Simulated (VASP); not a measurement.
Mg2Zn3O, 12 atoms in the cell. Symmetry: P4/nmm, No. 129, tetragonal system. Conventional cell: a = 3.050 Å, b = 3.050 Å, c = 17.800 Å, α = 90.00°, β = 90.00°, γ = 90.00°. Mg (site symmetry 4mm) has 1 O at 2.08 Å and 4 Zn at 2.71 Å within 2.8 Å. Mg (site symmetry 4mm) has 5 O at 2.14 to 2.16 Å within 2.8 Å. Zn (site symmetry 4mm) has 5 Mg at 2.71 to 3.72 Å and 9 Zn at 2.71 to 3.29 Å within 3.8 Å. Within 3.6 Å of Zn (site symmetry 4mm) lie 13 Zn at 2.71 to 3.29 Å and 1 Mg at 3.28 Å. Zn (site symmetry 4mm) has 14 Zn at 2.71 to 3.29 Å within 3.6 Å. Within 2.8 Å of O (site symmetry 4mm) lie 6 Mg at 2.08 to 2.16 Å. 

```yaml
Program: VASP 6.6.1
Task: relaxation of cell and atoms
Functional: PBE
Potentials_or_basis: VASP PAW PBE potentials, release 64 (Mg, Zn, O)
Cutoff: 600 eV
k_mesh: 5 × 5 × 1
Occupations: gaussian, width 0.2 eV
Spin: no spin polarisation
Dipole_correction: no
Further_INCAR_settings: ALGO = Normal; EDIFF = 1e-07; IBRION = 2; EDIFFG = -0.08; NSW = 36; ISIF = 3
```

Potentials or basis: VASP PAW PBE potentials, release 64 (Mg, Zn, O).

Command:

```sh
$ cat potpaw_PBE.64/Mg/POTCAR potpaw_PBE.64/Zn/POTCAR potpaw_PBE.64/O/POTCAR > POTCAR
$ mpirun -np 1 vasp_std > vasp.out
```

Hardware: 1 thread of Intel(R) Xeon(R) Platinum 8488C (Sapphire Rapids) (shared host).

Task: Estimate the wall time of this run.

Result: Run time: 14 min on 1 thread of Intel(R) Xeon(R) Platinum 8488C (Sapphire Rapids) (shared host), peak memory 0.31 GiB. Counts: scf iterations 180, k points 6, ion steps 13.
